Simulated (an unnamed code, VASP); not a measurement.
# Hg2SeO in VASP and in the unnamed code

File POSCAR:

```
Hg2SeO
1.0
    4.0755802718      0.0000000000      0.0000000000
    0.0000000000      4.0755802718      0.0000000000
    0.0000000000      0.0000000000      5.5108812283
O Hg Se
1 2 1
Direct
    0.0000000000      0.0000000000      0.0000000000
    0.0000000000      0.5000000000      0.8050886442
    0.5000000000      0.0000000000      0.1949113558
    0.5000000000      0.5000000000      0.5000000000
```

File INCAR.step1:

```
PREC = Accurate
ENCUT = 660
ISMEAR = -1
SIGMA = 0.02
LREAL = F
LASPH = T
NELM = 120
NBANDS = 26
GGA = PE
ALGO = Normal
EDIFF = 1E-5
LWAVE = T
LCHARG = F
GGA_COMPAT = F
```

INCAR.step2

```
PREC = Accurate
ENCUT = 660
EDIFF = 1E-6
ISMEAR = -1
SIGMA = 0.02
LREAL = F
LASPH = T
NELM = 120
ALGO = Normal
ISIF = 2
LWAVE = F
LCHARG = T
METAGGA = R2SCAN
LMIXTAU = T
LUSE_VDW = T
IVDW_NL = 2
BPARAM = 11.95
CPARAM = 0.0093
LELF = T
LVHAR = T
NBANDS = 26
ISTART = 1
GGA_COMPAT = F
```

Contents of KPOINTS:

```
Automatic mesh
0
Gamma
  4 4 4
```

Input for the unnamed code:

```yaml
crystal:
  lattice:
    - [4.0755802718, 0.0, 0.0]
    - [0.0, 4.0755802718, 0.0]
    - [0.0, 0.0, 5.5108812283]
  atoms:
    - { symbol: O, position: [0.0, 0.0, 0.0] }
    - { symbol: Hg, position: [0.0, 0.5, 0.8050886442] }
    - { symbol: Se, position: [0.5, 0.5, 0.5] }
    - { symbol: Hg, position: [0.5, 0.0, 0.1949113558] }
kpoints:
  mp_grid: { grid: [4, 4, 4] }
hamiltonian:
  xc: r2scan
  dispersion: rvv10
scf:
  occupations: { method: fermi_dirac, width: 0.02 }
  n_extra_bands: 5
output:
  forces: true
  stress: true
  eigenvalues: true
```

Alike in both runs: task single point; functional r2SCAN; dispersion rVV10; k mesh 4 × 4 × 4; occupations fermi-dirac, width 0.02 eV; no spin polarisation.

|  | VASP | unnamed code |
| --- | --- | --- |
| version | VASP 6.6.1 | unnamed code |
| potentials or method | VASP PAW PBE potentials, release 64 (O, Hg, Se) | plane waves |
| plane-wave cutoff (eV) | 660 | 500 |
| valence electrons in the cell | 36 | 62 |

```csv
,VASP,unnamed code,unnamed code less VASP
pressure (GPa),-0.3,-1.1,-0.82
rms of the force components (eV/Å),0.008,0.009,+0.0018
```

VASP's potentials were made for PBE, not for r2SCAN. VASP's potentials hold 36 valence electrons a cell and the unnamed code's 62, so a difference there can come from the potentials and not from the codes.

The k mesh is coarse, so the values compare programs but aren't converged. Neither program's run includes spin-orbit coupling.

Cost of the runs:

|  | VASP | unnamed code |
| --- | --- | --- |
| wall time | not given | 9 s |
| run on | 1 core | 4 threads |
| processor | AMD EPYC 9R45 (Zen 5) | not recorded |
| launch command | `mpirun -np 1 vasp_std > vasp.out` | `dft run input.yaml --threads 4 --pin off --max-ram 3686MiB --backend cpu --events-out ev --progress --plain --runs-dir out` |

Each time is that of a single run on a host shared with other jobs, which can slow it. A time includes anything else that the run computed. The unnamed code was a development build. These times show the scale of the cost.
